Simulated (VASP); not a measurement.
# MgC2 (P4_2/mnm) in VASP: further runs, part 2 of 2

VASP 6.6.1.

## Step 3: Single point, PBE

This run uses another cell than the first one, of 12.97 Å³/atom.

INCAR reads:

```
PREC = Accurate
ENCUT = 600
EDIFF = 1E-6
ISMEAR = -1
SIGMA = 0.05
LREAL = F
LASPH = T
NELM = 120
ALGO = Normal
ISIF = 2
LWAVE = F
LCHARG = T
GGA = PE
LELF = T
LVHAR = T
NBANDS = 19
GGA_COMPAT = F
```

KPOINTS reads:

```
regular mesh
0
Gamma
  6 6 5
```

POSCAR reads:

```
MgC2
1.0
    3.9507770000      0.0000000000      0.0000000000
    0.0000000000      3.9507770000      0.0000000000
    0.0000000000      0.0000000000      4.9870890000
Mg C
2 4
Direct
    0.0000000000      0.0000000000      0.5000000000
    0.5000000000      0.5000000000      0.0000000000
    0.3876550000      0.6123450000      0.5000000000
    0.1123450000      0.1123450000      0.0000000000
    0.6123450000      0.3876550000      0.5000000000
    0.8876550000      0.8876550000      0.0000000000
```

Potentials or basis: VASP PAW PBE potentials, release 64 (Mg, C).

On the command line:

```console
$ cat potpaw_PBE.64/Mg/POTCAR potpaw_PBE.64/C/POTCAR > POTCAR
$ mpirun -np 1 vasp_std > vasp.out
```

OUTCAR:

```text
PREC = Accurate
   ENCUT = 600
   EDIFF = 1E-6
   ISMEAR = -1
   LREAL = F
   LASPH = T
   NELM = 120
   ISIF = 2
   GGA = PE

 ion  position               nearest neighbor table
   1  0.000  0.000  0.500-   3 2.17   5 2.17   4 2.57   6 2.57   4 2.57   6 2.57   5 2.86   3 2.86
                             5 2.86   3 2.86
   2  0.500  0.500  0.000-   4 2.17   6 2.17   5 2.57   3 2.57   3 2.57   5 2.57   4 2.86   4 2.86
                             6 2.86   6 2.86
   3  0.388  0.612  0.500-   5 1.26   1 2.17   2 2.57   2 2.57   1 2.86   1 2.86
   4  0.112  0.112  0.000-   6 1.26   2 2.17   1 2.57   1 2.57   2 2.86   2 2.86
   5  0.612  0.388  0.500-   3 1.26   1 2.17   2 2.57   2 2.57   1 2.86   1 2.86
   6  0.888  0.888  0.000-   4 1.26   2 2.17   1 2.57   1 2.57   2 2.86   2 2.86

  LATTYP: Found a simple tetragonal cell.
 ALAT       =     3.9507770000
 C/A-ratio  =     1.2623058705

  Lattice vectors:

 A1 = (   3.9507770000,   0.0000000000,   0.0000000000)
 A2 = (   0.0000000000,   3.9507770000,   0.0000000000)
 A3 = (   0.0000000000,   0.0000000000,   4.9870890000)

Analysis of symmetry for initial positions (statically):
=====================================================================
 Subroutine PRICEL returns:
 Original cell was already a primitive cell.

 Routine SETGRP: Setting up the symmetry group for a
 simple tetragonal supercell.

 Subroutine GETGRP returns: Found 16 space group operations
 (whereof  8 operations were pure point group operations)
 out of a pool of 16 trial point group operations.

The static configuration has the point symmetry D_2h.
 The point group associated with its full space group is D_4h.

Analysis of symmetry for dynamics (positions and initial velocities):
=====================================================================
 Subroutine PRICEL returns:
 Original cell was already a primitive cell.

 Routine SETGRP: Setting up the symmetry group for a
 simple tetragonal supercell.

 Subroutine GETGRP returns: Found 16 space group operations
[... 135 lines left out ...]
  Thomas-Fermi vector in A             =   2.175342
   LORBIT       =      0    0 simple, 1 ext, 2 COOP (PROOUT), +10 PAW based schemes
   GGA     = PE    functional components
   LHFCALC =     F    Hartree Fock is set to
   AEXX    =    0.0000 exact exchange contribution
   IVDW    =     0    specifies the selected vdW correction
   LEPSILON=     F    determine dielectric tensor
   LRPA    =     F    only Hartree local field effects (RPA)
 non-spin polarized calculation
  energy-cutoff  :      600.00
  volume of cell :       77.84
 maximum number of plane-waves:      2636
 NGX is ok and might be reduce to    32

 number of electron      20.0000001 magnetization

 Free energy of the ion-electron system (eV)
  ---------------------------------------------------
  ext. energy  EPLUGINS =         0.00000000
  ---------------------------------------------------
  free energy    TOTEN  =       -37.38515209 eV

  energy without entropy =      -37.38515209  energy(sigma->0) =      -37.38515209

 E-fermi :   2.1299     XC(G=0):  -9.5069

 val. band max:        1.0462439481   @ k =   0.5000   0.5000   0.4000
 cond. band min:       3.6881705709   @ k =   0.0000   0.0000   0.0000
 fundamental gap:      2.6419266227
 Fermi energy:         2.1299256243

 k-point     1 :       0.0000    0.0000    0.0000
  band No.  band energies     occupation
      1     -11.7875      2.00000
      2     -10.9183      2.00000
      3      -2.3376      2.00000
      4      -1.9385      2.00000
      5      -1.9385      2.00000
      6      -1.8763      2.00000
[... 505 lines left out ...]
      6      -0.4764      2.00000
[... 11 lines left out ...]
     18      11.6762      0.00000
     19      12.6460      0.00000

 [... further k-points ...]

------------------------ aborting loop because EDIFF is reached ----------------------------------------

  FORCE on cell =-STRESS in cart. coord.  units (eV):
  Direction    XX          YY          ZZ          XY          YZ          ZX
  --------------------------------------------------------------------------------------
  -------------------------------------------------------------------------------------
  Total       -0.2758610     -0.2758610     -0.1802815      0.0000000      0.0000000      0.0000000
  in kB       -5.6779134     -5.6779134     -3.7106476      0.0000000      0.0000000      0.0000000
  external PRESSURE =      -5.0221581 kB  Pullay stress =       0.0000000 kB

 VOLUME and BASIS-vectors are now :
 -----------------------------------------------------------------------------
  energy-cutoff  :      600.00
  volume of cell :       77.84
      direct lattice vectors                 reciprocal lattice vectors
     3.950777000  0.000000000  0.000000000     0.253114767  0.000000000  0.000000000
     0.000000000  3.950777000  0.000000000     0.000000000  0.253114767  0.000000000
     0.000000000  0.000000000  4.987089000     0.000000000  0.000000000  0.200517777

 POSITION                                       TOTAL-FORCE (eV/Angst)
 -----------------------------------------------------------------------------------
      0.00000      0.00000      2.49354        -0.000000      0.000000     -0.000000
      1.97539      1.97539      0.00000        -0.000000      0.000000     -0.000000
      1.53154      2.41924      2.49354        -0.007428      0.007428      0.000000
      0.44385      0.44385      0.00000         0.007428      0.007428      0.000000
      2.41924      1.53154      2.49354         0.007428     -0.007428     -0.000000
      3.50693      3.50693      0.00000        -0.007428     -0.007428     -0.000000
 -----------------------------------------------------------------------------------
    total drift:                               -0.000000      0.000000      0.000000

  FREE ENERGIE OF THE ION-ELECTRON SYSTEM (eV)
  ---------------------------------------------------
  free  energy   TOTEN  =       -37.3851520901 eV

  energy  without entropy=      -37.3851520901  energy(sigma->0) =      -37.38515209
```

OSZICAR:

```text
N       E                     dE             d eps       ncg     rms          rms(c)
DAV:   1     0.474235975535E+02    0.47424E+02   -0.90711E+03  1140   0.996E+02
DAV:   2    -0.378515951690E+02   -0.85275E+02   -0.81664E+02  1524   0.168E+02
DAV:   3    -0.430198249560E+02   -0.51682E+01   -0.51283E+01  1422   0.402E+01
DAV:   4    -0.430745569113E+02   -0.54732E-01   -0.54692E-01  1376   0.491E+00
DAV:   5    -0.430753090526E+02   -0.75214E-03   -0.75208E-03  1395   0.553E-01    0.117E+01
DAV:   6    -0.379195761917E+02    0.51557E+01   -0.79471E+00  1257   0.151E+01    0.536E+00
DAV:   7    -0.373925415642E+02    0.52703E+00   -0.27010E+00  1423   0.910E+00    0.245E+00
DAV:   8    -0.373949964023E+02   -0.24548E-02   -0.17814E-01  1363   0.225E+00    0.504E-01
DAV:   9    -0.373846987117E+02    0.10298E-01   -0.31912E-02  1266   0.981E-01    0.204E-01
DAV:  10    -0.373851185677E+02   -0.41986E-03   -0.17947E-03  1395   0.254E-01    0.494E-02
DAV:  11    -0.373851548069E+02   -0.36239E-04   -0.12893E-04  1321   0.725E-02    0.197E-02
DAV:  12    -0.373851519248E+02    0.28821E-05   -0.47900E-06  1350   0.141E-02    0.775E-03
DAV:  13    -0.373851520901E+02   -0.16530E-06   -0.41436E-06  1394   0.124E-02
   1 F= -.37385152E+02 E0= -.37385152E+02  d E =-.688630E-10
```

Run time: 39 s. Hardware: 1 thread of Intel Xeon 8481C, shared host; peak memory 0.21 GiB.

Results:

```
Free energy            : -37.3852 eV
Pressure               : -0.5 GPa
Largest force          : 0.011 eV/Å
Band gap on the k mesh : 2.64 eV (least direct gap 2.96 eV)
```

Forces in eV/Å, atoms in the order of the input:
```
Mg   0.000  0.000  0.000
Mg   0.000  0.000  0.000
C   -0.007  0.007  0.000
C    0.007  0.007  0.000
C    0.007 -0.007  0.000
C   -0.007 -0.007  0.000
```

Stress tensor (GPa, compression positive):
```
-0.57  0.00  0.00
 0.00 -0.57  0.00
 0.00  0.00 -0.37
```

A k mesh can miss the band edges.
